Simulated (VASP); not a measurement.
# H8CO6 in VASP: single point with PBE

Aim: the single point of H8CO6 with PBE.

Everything below comes from runs of VASP 6.6.1. Logs are shortened: lines on timing, memory, paths and dates and some standing lists are left out, and cuts for length are marked.

## (1) The cell of the first run

The cell holds a disordered packing, 15 atoms: a = 5.708 Å, b = 5.708 Å, c = 5.708 Å, α = 90.00°, β = 90.00°, γ = 90.00°.

## (2) Single point, PBE

File INCAR:

```
SYSTEM = H8CO6
PREC     = Accurate       ! precision mode
ENCUT    = 1000           ! plane-wave cutoff, eV
EDIFF    = 1E-6           ! SCF threshold, eV
ISMEAR   = -1             ! smearing method
SIGMA    = 0.05           ! smearing width, eV
LREAL    = Auto         
LASPH    = .TRUE.         ! aspherical terms in the spheres
NELM     = 120            ! most SCF steps
ALGO     = Normal         ! electronic algorithm
ISIF     = 2              ! what is computed and relaxed
LWAVE    = .FALSE.        ! write WAVECAR
LCHARG   = .FALSE.        ! write CHGCAR
GGA      = PE             ! functional
NBANDS   = 37             ! bands
GGA_COMPAT= .FALSE.
```

File KPOINTS:

```
Automatic mesh
0
G
  1 1 1
  0 0 0
```

File POSCAR:

```
H8CO6
1.0
    5.7082670000      0.0000000000      0.0000000000
    0.0000000000      5.7082670000      0.0000000000
    0.0000000000      0.0000000000      5.7082670000
O H C
6 8 1
Direct
    0.9303924524      0.6965117589      0.6309301745
    0.0988484310      0.2367651490      0.4948532446
    0.2527620122      0.8036685274      0.0224126815
    0.9535765715      0.3671138866      0.0487537522
    0.4904219547     -0.0674053367      0.5324713423
    0.4995210273      0.2353994040      0.8075227132
    1.0103359102      0.8456056847      0.6057497010
    0.7755208230      0.7233469711      0.5653802503
    0.0641515067      0.3959910578      0.5496392410
    0.0423568125      0.2436287160      0.3328389052
    0.1560501955      0.6622588898      0.0102760957
    0.3004120090      0.8084850338      0.1855701493
    0.7978932149      0.4071625564     -0.0075536490
    1.0073734528      0.2477099016     -0.0609276403
    0.4889139262      0.0850352997      0.6695101385
```

Potentials or basis: VASP PAW PBE potentials, release 64 (O_h, H_h, C_h).

Command:

```console
cat potpaw_PBE.64/O_h/POTCAR potpaw_PBE.64/H_h/POTCAR potpaw_PBE.64/C_h/POTCAR > POTCAR
mpirun -np 1 vasp_gam > vasp.out
```

OUTCAR:

```text
SYSTEM = H8CO6
   PREC = Accurate
   ENCUT = 1000
   EDIFF = 1E-6
   ISMEAR = -1
   LREAL = Auto
   LASPH = .TRUE.
   NELM = 120
   ISIF = 2
   GGA = PE

 ion  position               nearest neighbor table
   1  0.930  0.697  0.631-   8 0.97   7 0.98
   2  0.099  0.237  0.495-  10 0.98   9 0.98
   3  0.253  0.804  0.022-  12 0.97  11 0.98
   4  0.954  0.367  0.049-  13 0.97  14 0.98
   5  0.490  0.933  0.532-  15 1.17
   6  0.500  0.235  0.808-  15 1.17
   7  0.010  0.846  0.606-   1 0.98
   8  0.776  0.723  0.565-   1 0.97
   9  0.064  0.396  0.550-   2 0.98
  10  0.042  0.244  0.333-   2 0.98
  11  0.156  0.662  0.010-   3 0.98
  12  0.300  0.808  0.186-   3 0.97
  13  0.798  0.407  0.992-   4 0.97
  14  0.007  0.248  0.939-   4 0.98
  15  0.489  0.085  0.670-   6 1.17   5 1.17

  LATTYP: Found a simple cubic cell.
 ALAT       =     5.7082670000

  Lattice vectors:

 A1 = (   5.7082670000,   0.0000000000,   0.0000000000)
 A2 = (   0.0000000000,   5.7082670000,   0.0000000000)
 A3 = (   0.0000000000,   0.0000000000,   5.7082670000)

Analysis of symmetry for initial positions (statically):
=====================================================================
 Subroutine PRICEL returns:
 Original cell was already a primitive cell.

 Routine SETGRP: Setting up the symmetry group for a
 simple cubic supercell.

 Subroutine GETGRP returns: Found  1 space group operations
 (whereof  1 operations were pure point group operations)
 out of a pool of 48 trial point group operations.

The static configuration has the point symmetry C_1 .

Analysis of symmetry for dynamics (positions and initial velocities):
=====================================================================
 Subroutine PRICEL returns:
 Original cell was already a primitive cell.

 Routine SETGRP: Setting up the symmetry group for a
 simple cubic supercell.

 Subroutine GETGRP returns: Found  1 space group operations
 (whereof  1 operations were pure point group operations)
 out of a pool of 48 trial point group operations.

The dynamic configuration has the point symmetry C_1 .

 Subroutine INISYM returns: Found  1 space group operations
[... 109 lines left out ...]
   PSTRESS=    0.0 pullay stress
   NELECT =      48.0000    total number of electrons
   NUPDOWN=      -1.0000    fix difference up-down
   EMIN   =  10.00;   EMAX   =-10.00  energy-range for DOS
   EFERMI =   0.00;   METHOD = LEGACY
   ISMEAR =    -1;   SIGMA  =   0.05  broadening in eV -4-tet -1-fermi 0-gaus
   EFERMI_NEDOS =   21; number of points for ismear=-14 and -15
   IALGO  =     38    algorithm
   IMIX   =      4    mixing-type and parameters
     AMIX     =   0.40;   BMIX     =  1.00
     AMIX_MAG =   1.60;   BMIX_MAG =  1.00
  volume/ion in A,a.u.               =      12.40        83.68
  Fermi-wavevector in a.u.,A,eV,Ry     =   1.042280  1.969623 14.780649  1.086347
  Thomas-Fermi vector in A             =   2.176938
   LORBIT       =      0    0 simple, 1 ext, 2 COOP (PROOUT), +10 PAW based schemes
   GGA     = PE    functional components
   LHFCALC =     F    Hartree Fock is set to
   AEXX    =    0.0000 exact exchange contribution
   IVDW    =     0    specifies the selected vdW correction
   LEPSILON=     F    determine dielectric tensor
   LRPA    =     F    only Hartree local field effects (RPA)
 non-spin polarized calculation
  energy-cutoff  :     1000.00
  volume of cell :      186.00
 maximum number of plane-waves:      6651
 NGX is ok and might be reduce to    60

 number of electron      47.9999998 magnetization

 Free energy of the ion-electron system (eV)
  ---------------------------------------------------
  ext. energy  EPLUGINS =         0.00000000
  ---------------------------------------------------
  free energy    TOTEN  =       -81.50513738 eV

  energy without entropy =      -81.50513738  energy(sigma->0) =      -81.50513738

 E-fermi :  -2.1671     XC(G=0):  -6.5959

 val. band max:       -3.3628010310   @ k =   0.0000   0.0000   0.0000
 cond. band min:       1.2748598135   @ k =   0.0000   0.0000   0.0000
 fundamental gap:      4.6376608445
 Fermi energy:        -2.1670667689

 k-point     1 :       0.0000    0.0000    0.0000
  band No.  band energies     occupation
      1     -25.6005      2.00000
      2     -24.6079      2.00000
      3     -22.2171      2.00000
      4     -21.8462      2.00000
      5     -21.2149      2.00000
      6     -21.1796      2.00000
[... 28 lines left out ...]
     35       7.6615      0.00000
     36       8.4658      0.00000
 [bands above 36 left out]

------------------------ aborting loop because EDIFF is reached ----------------------------------------

  FORCE on cell =-STRESS in cart. coord.  units (eV):
  Direction    XX          YY          ZZ          XY          YZ          ZX
  --------------------------------------------------------------------------------------
  -------------------------------------------------------------------------------------
  Total        1.0617075     -0.5148277      1.0845451     -0.3636338      0.2660007      0.3722770
  in kB        9.1453982     -4.4346527      9.3421185     -3.1322903      2.2912929      3.2067415
  external PRESSURE =       4.6842880 kB  Pullay stress =       0.0000000 kB

 VOLUME and BASIS-vectors are now :
 -----------------------------------------------------------------------------
  energy-cutoff  :     1000.00
  volume of cell :      186.00
      direct lattice vectors                 reciprocal lattice vectors
     5.708267000  0.000000000  0.000000000     0.175184517  0.000000000  0.000000000
     0.000000000  5.708267000  0.000000000     0.000000000  0.175184517  0.000000000
     0.000000000  0.000000000  5.708267000     0.000000000  0.000000000  0.175184517

 POSITION                                       TOTAL-FORCE (eV/Angst)
 -----------------------------------------------------------------------------------
      5.31093      3.97588      3.60152        -0.009408      0.041962     -0.054051
      0.56425      1.35152      2.82475        -0.033308     -0.022202     -0.019571
      1.44283      4.58755      0.12794        -0.017130     -0.020285      0.071357
      5.44327      2.09558      0.27830        -0.033906     -0.017833     -0.075764
      2.79946      5.32350      3.03949         0.013371     -0.119040     -0.124334
      2.85140      1.34372      4.60956        -0.002580      0.098449      0.067134
      0.05900      4.82694      3.45778        -0.003256     -0.058088      0.050909
      4.42688      4.12906      3.22734         0.039364     -0.038685      0.012696
      0.36619      2.26042      3.13749        -0.000919      0.012641     -0.024695
      0.24178      1.39070      1.89993         0.021371      0.002377      0.066030
      0.89078      3.78035      0.05866        -0.023628      0.046381      0.015348
      1.71483      4.61505      1.05928        -0.011093      0.034842     -0.073128
      4.55459      2.32419      5.66515         0.082429     -0.022860      0.008412
      0.04209      1.41399      5.36048        -0.003988      0.064030      0.052222
      2.79085      0.48540      3.82174        -0.017321     -0.001688      0.027435
 -----------------------------------------------------------------------------------
    total drift:                               -0.001195      0.003381     -0.002200

  FREE ENERGIE OF THE ION-ELECTRON SYSTEM (eV)
  ---------------------------------------------------
  free  energy   TOTEN  =       -81.5051373803 eV

  energy  without entropy=      -81.5051373802  energy(sigma->0) =      -81.50513738
```

stdout:

```text
POSCAR found type information on POSCAR O H C
 POSCAR found :  3 types and      15 ions
 scaLAPACK will be used
 LDA part: xc-table for (Slater+PW92), standard interpolation
 POSCAR, INCAR and KPOINTS ok, starting setup
 FFT: planning ... GRIDC
 FFT: planning ... GRID_SOFT
 FFT: planning ... GRID
 WAVECAR not read
 entering main loop
```

It took 35 s on 1 thread of AMD EPYC 7R13 (Zen 3), shared host; peak memory 0.43 GiB.

Results:

| Property | Result |
| --- | --- |
| Free energy | -81.5051 eV |
| Pressure | 0.5 GPa |
| Largest force | 0.173 eV/Å |

Forces on the atoms (eV/Å):
```
O   -0.009  0.042 -0.054
O   -0.033 -0.022 -0.020
O   -0.017 -0.020  0.071
O   -0.034 -0.018 -0.076
O    0.013 -0.119 -0.124
O   -0.003  0.098  0.067
H   -0.003 -0.058  0.051
H    0.039 -0.039  0.013
H   -0.001  0.013 -0.025
H    0.021  0.002  0.066
H   -0.024  0.046  0.015
H   -0.011  0.035 -0.073
H    0.082 -0.023  0.008
H   -0.004  0.064  0.052
C   -0.017 -0.002  0.027
```

Stress tensor (GPa, compression positive):
```
 0.91 -0.31  0.32
-0.31 -0.44  0.23
 0.32  0.23  0.93
```

Caveat: the k points lie up to 1.10 Å⁻¹ apart, too coarse for converged energies, forces and pressures.
